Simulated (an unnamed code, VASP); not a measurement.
**AlNi3 in VASP and in the unnamed code**

```
Al Ni
1.0
    -0.11052    2.70400    2.70400
     2.70400   -0.11052    2.70400
     2.70400    2.70400   -0.11052
Al Ni
1 3
Direct
  0.50000 0.50000 0.50000
  0.25000 0.25000 0.25000
  0.00000 0.00000 0.00000
  0.75000 0.75000 0.75000
```

Alike in both runs: task single point; functional PBE; k mesh 14 × 14 × 14; occupations gaussian, width 0.15 eV; no spin polarisation.

```csv
,VASP,unnamed code
version,VASP 6.6.1,unnamed code
potentials or method,"VASP PAW PBE potentials, release 64 (Al, Ni)","scalar-relativistic, plane waves, PAW"
plane-wave cutoff (eV),520,520
valence electrons in the cell,33,57
```

VASP gave:

| Item | Value |
| --- | --- |
| gap on the k mesh at the Fermi level (eV) | none |
| pressure (GPa) | 19.1 |
| traceless stress, the component that is largest in VASP (GPa) | 8.10 |
| rms of the force components (eV/Å) | 0.052 |

Which values does the unnamed code return?

gap on the k mesh at the Fermi level (eV): none; pressure (GPa): 19.2; traceless stress, the component that is largest in VASP (GPa): 8.16; rms of the force components (eV/Å): 0.055.

Atom by atom the forces differ by 0.004 eV/Å (rms over components). A gap of «none» marks a metal or a gap that the smearing closes. VASP's potentials hold 33 valence electrons a cell and the unnamed code's 57, so a difference there can come from the potentials and not from the codes.

Cost of the runs:

|  | VASP | unnamed code |
| --- | --- | --- |
| wall time | not given | 19 s |
| run on | 1 core | 4 threads |
| processor | Intel Xeon 8259CL | Arm Neoverse N1 |
| launch command | `mpirun -np 1 vasp_std > vasp.out` | `dft run input.yaml --threads 4 --pin off --max-ram 8192MiB --backend cpu --events-out ev --progress --plain --runs-dir out` |

Each time is that of a single run on a host shared with other jobs, which can slow it. A time includes anything else that the run computed. The unnamed code was a development build. These times show the scale of the cost.
